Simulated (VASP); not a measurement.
A run of VASP 6.6.1 is set up as follows.

INCAR

```
SYSTEM = Hf3N2
ALGO = Normal
EDIFF = 1E-6
ENCUT = 520
GGA = PS
ISIF = 2
ISMEAR = 0
LASPH = .TRUE.
LCHARG = .TRUE.
LELF = .TRUE.
LREAL = .FALSE.
LVHAR = .TRUE.
LWAVE = .FALSE.
NBANDS = 28
NELM = 100
PREC = Accurate
SIGMA = 0.1
```

Contents of KPOINTS:

```
k-points
0
G
  10 10 10
  0 0 0
```

Contents of POSCAR:

```
Hf3N2
1.0
    1.5639072278      1.0424460047      7.7266702162
   -1.6339646560      1.0440600805      7.7409272669
   -0.0336308835     -1.6774606579      7.6850905433
Hf N
3 2
Direct
    0.7729373827      0.7830775961      0.7862210645
    0.1770648506      0.1913964329      0.2850505330
   -0.0294657946      0.0269640226      0.0055879307
    0.6158401637      0.6075447294      0.6033448033
    0.3622322074      0.4019100046      0.4116629022
```

Potentials or basis: VASP PAW PBE potentials, release 64 (Hf_pv, N).

Run with:

```console
$ cat potpaw_PBE.64/Hf_pv/POTCAR potpaw_PBE.64/N/POTCAR > POTCAR
$ mpirun -np 1 vasp_std > vasp.out
```

**Question.** Predict the band gap on the k mesh.

**Answer.** Zero (bands 20 and 21 overlap by 0.77 eV).

**Question.** Estimate the pressure.

**Answer.** 1.9 GPa.

**Question.** Estimate the largest force.

**Answer.** 1.526 eV/Å.

Stress tensor (GPa, compression positive):
```
-1.31 -0.14  1.21
-0.14  5.92 -4.82
 1.21 -4.82  1.19
```

Caveat: the stress differs along the axes, from -1 to 6 GPa; the PAW data sets were made with another functional, which shifts forces and pressure a little; spin-orbit coupling is left out, which moves the levels of the heavy elements.

Cost: the PBEsol single point behind this (5 atoms in its input) took 45 min of wall time on one MPI rank of AMD EPYC 9R45 (Zen 5). The host was shared with other jobs.
